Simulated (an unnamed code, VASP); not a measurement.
Si8NO14: VASP beside the unnamed code

```
CELL_PARAMETERS angstrom
-4.16930 -4.16930 0.00000
4.16930 -4.16930 0.00000
0.00000 0.00000 5.33040
ATOMIC_POSITIONS crystal
Si 0.50000 0.49926 0.99957
Si 0.00000 0.51310 0.25000
Si 0.50000 0.49926 0.50043
Si 0.00000 0.46621 0.75000
Si 0.00000 0.01309 0.00492
Si 0.50000 0.99208 0.25000
Si 0.00000 0.01309 0.49508
Si 0.50000 0.99683 0.75000
O 0.19302 0.51045 0.99835
O 0.00000 0.20481 0.25000
O 0.80698 0.51045 0.99835
O 0.00000 0.81402 0.25000
O 0.19302 0.51045 0.50165
O 0.80698 0.51045 0.50165
O 0.69348 0.99236 0.00110
O 0.50000 0.68956 0.25000
O 0.30652 0.99236 0.00110
O 0.50000 0.30305 0.25000
O 0.69348 0.99236 0.49890
O 0.50000 0.69205 0.75000
O 0.30652 0.99236 0.49890
O 0.50000 0.30400 0.75000
N 0.00000 0.18083 0.75000
```

Alike in both runs: functional LDA; k mesh 2 × 2 × 2; occupations gaussian, width 0.05 eV; collinear spin.

The unnamed code relaxed the structure, and its values are those at the end. VASP's run is a single point on that final structure, the one shown.

```csv
,VASP,unnamed code
version,VASP 6.6.1,unnamed code
potentials or method,"VASP PAW LDA potentials, release 64 (Si, O, N), cutoff 520 eV","scalar-relativistic, plane waves, PAW"
valence electrons in the cell,121,121
```

```tsv
	VASP	unnamed code	unnamed code less VASP
rms of the force components (eV/Å)	0.019	0.003	-0.0156
net moment per atom (μB)	0.00	0.00	0.000
```

LDA's correlation is that of Perdew and Zunger in VASP and of Perdew and Wang (1992) in the unnamed code. The unnamed code's warnings: filled band counts differ across k points, seeded moment not kept.

The k mesh is coarse, so the values compare programs but aren't converged.

Run times:

- unnamed code: 47 s of wall time on 2 threads of an Arm Neoverse V1, started by `dft run input.yaml --threads 2 --pin off --max-ram 5120MiB --backend cpu --events-out ev --progress --plain --runs-dir out`.

Each run was timed once on a host shared with other jobs, which can slow it. The unnamed code's time covers its whole relaxation, of 7 steps. The unnamed code was a development build.
